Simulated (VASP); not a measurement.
A run of VASP 6.6.1 is set up as follows.

Contents of INCAR:

```
PREC = Accurate
ENCUT = 520
EDIFF = 1E-7
ISMEAR = -1
SIGMA = 0.08
LREAL = False
LASPH = True
NELM = 80
ALGO = Normal
ISIF = 2
LWAVE = False
LCHARG = False
GGA = PE
NBANDS = 20
```

File KPOINTS:

```
Automatic mesh
0
Gamma
  13 13 13
```

The input POSCAR:

```
WS2
1.0
    1.5316303728      0.8842872080      6.1633300000
   -1.5316303728      0.8842872080      6.1633300000
    0.0000000000     -1.7685744160      6.1633300000
W S
1 2
Direct
    0.0000000000      0.0000000000      0.0000000000
    0.7503000000      0.7503000000      0.7503000000
    0.5810000000      0.5810000000      0.5810000000
```

Potentials or basis: VASP PAW PBE potentials, release 64 (W_sv, S).

Launch:

```bash
$ cat potpaw_PBE.64/W_sv/POTCAR potpaw_PBE.64/S/POTCAR > POTCAR
$ mpirun -np 1 vasp_std > vasp.out
```

Q: Predict the pressure.

A: 16.4 GPa.

Q: Estimate the largest force.

A: 1.329 eV/Å.

Stress tensor (GPa, compression positive):
```
17.98  0.00  0.00
 0.00 17.98  0.00
 0.00  0.00 13.34
```

Caveat: the cell differs from its parent crystal (equal xx and yy strain of -3 %); the cell stands under pressure; forces of over 1 eV/Å act on the atoms, so gaps and moduli don't describe the material at rest.

Time and hardware: the PBE single point behind this (3 atoms in its input) took 19 min of wall time on one MPI rank of virtual AMD Turin. The host was shared, so the time is rough.
